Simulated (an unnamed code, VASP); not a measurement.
## Two plane-wave programs on V2O5

File POSCAR:

```
V2O5
1.0
    5.8995046092      0.0000000000      0.0000000000
   -2.9497523046      5.1091208613      0.0000000000
    0.0000000000      0.0000000000      4.8602249770
V O
2 5
Direct
    0.3333333333      0.6666666667      0.3806826199
    0.6666666667      0.3333333333      0.3806826199
    0.3333333333      0.6666666667      0.0541274032
    0.0000000000      0.5000000000      0.4897980747
    0.5000000000      0.5000000000      0.4897980747
    0.5000000000      0.0000000000      0.4897980747
    0.6666666667      0.3333333333      0.0541274032
```

File INCAR.step1:

```
ALGO = Normal ; EDIFF = 1E-4
ENCUT = 520 ; GGA = PE
ISMEAR = 0 ; LASPH = True
LCHARG = False ; LREAL = False
LWAVE = True ; NBANDS = 37
NELM = 100 ; PREC = Accurate
SIGMA = 0.02
```

Contents of INCAR.step2:

```
ALGO = Normal ; EDIFF = 1E-6
ENCUT = 520 ; ISIF = 2
ISMEAR = 0 ; ISTART = 1
LASPH = True ; LCHARG = False
LMIXTAU = True ; LREAL = False
LWAVE = False ; METAGGA = R2SCAN
NBANDS = 37 ; NELM = 100
PREC = Accurate ; SIGMA = 0.02
```

The input KPOINTS:

```
k-points
0
Gamma
  6 6 6
```

Input for the unnamed code:

```yaml
crystal:
  lattice:
    - [5.8995046092, 0.0, 0.0]
    - [-2.9497523046, 5.1091208613, 0.0]
    - [0.0, 0.0, 4.860224977]
  atoms:
    - { symbol: V, position: [0.3333333333, 0.6666666667, 0.3806826199] }
    - { symbol: V, position: [0.6666666667, 0.3333333333, 0.3806826199] }
    - { symbol: O, position: [0.3333333333, 0.6666666667, 0.0541274032] }
    - { symbol: O, position: [0.0, 0.5, 0.4897980747] }
    - { symbol: O, position: [0.5, 0.5, 0.4897980747] }
    - { symbol: O, position: [0.5, 0.0, 0.4897980747] }
    - { symbol: O, position: [0.6666666667, 0.3333333333, 0.0541274032] }
basis:
  ecutwfc: 500
kpoints:
  mp_grid: { grid: [6, 6, 6] }
  band_path:
    path:
      - [[0.0, 0.0, 0.0], [0.5, 0.0, 0.0], [0.33333333, 0.33333333, 0.0], [0.0, 0.0, 0.0], [0.0, 0.0, 0.5], [0.5, 0.0, 0.5], [0.33333333, 0.33333333, 0.5], [0.0, 0.0, 0.5]]
      - [[0.5, 0.0, 0.5], [0.5, 0.0, 0.0]]
      - [[0.33333333, 0.33333333, 0.5], [0.33333333, 0.33333333, 0.0]]
    npoints: 14
hamiltonian:
  xc: r2scan
scf:
  occupations: { method: gaussian, width: 0.02 }
  n_extra_bands: 17
output:
  forces: true
  stress: true
  eigenvalues: true
  populations: true
  dos: { projected: true, de: 0.02, nscf_kmesh: { grid: [9, 9, 9] } }
  bader: true
  write_density: true
  write_potential: true
  elf: true
  volumetric_format: npy
```

Alike in both runs: task single point; functional r2SCAN; k mesh 6 × 6 × 6; occupations gaussian, width 0.02 eV; no spin polarisation.

```csv
,VASP,unnamed code
version,VASP 6.6.1,unnamed code
potentials or method,"VASP PAW PBE potentials, release 64 (V_sv, O), cutoff 520 eV","scalar-relativistic, plane waves, PAW"
valence electrons in the cell,56,56
```

VASP gave:

```
gap on the k mesh at the Fermi level (eV)                     : 3.10
least direct gap on the mesh (eV)                             : 3.21
pressure (GPa)                                                : -1.6
traceless stress, the component that is largest in VASP (GPa) : 0.55
rms of the force components (eV/Å)                            : 0.089
```

Task: Estimate the unnamed code's values.

Result: gap on the k mesh at the Fermi level (eV): 3.11; least direct gap on the mesh (eV): 3.23; pressure (GPa): -2.7; traceless stress, the component that is largest in VASP (GPa): -0.80; rms of the force components (eV/Å): 0.255.

VASP's potentials were made for PBE, not for r2SCAN. Atom by atom the forces differ by 0.308 eV/Å (rms over components). One of these differences is far larger than is usual between the two programs; its cause wasn't traced. The unnamed code's warnings: xc potential rough in thin density.

Run times:

|  | unnamed code | VASP |
| --- | --- | --- |
| wall time | 188 s | not given |
| run on | 1 thread | 1 core |
| processor | Arm Neoverse V2 | Intel Xeon Platinum 8488C (Sapphire Rapids) |
| launch command | `dft run input.yaml --threads 1 --pin off --max-ram 2560MiB --backend cpu --events-out ev --progress --plain --runs-dir out` | `mpirun -np 1 vasp_std > vasp.out` |

Each time is that of a single run on a shared host, so it is rough. A time includes anything else that the run computed. The unnamed code was a development build. These times show the scale of the cost.
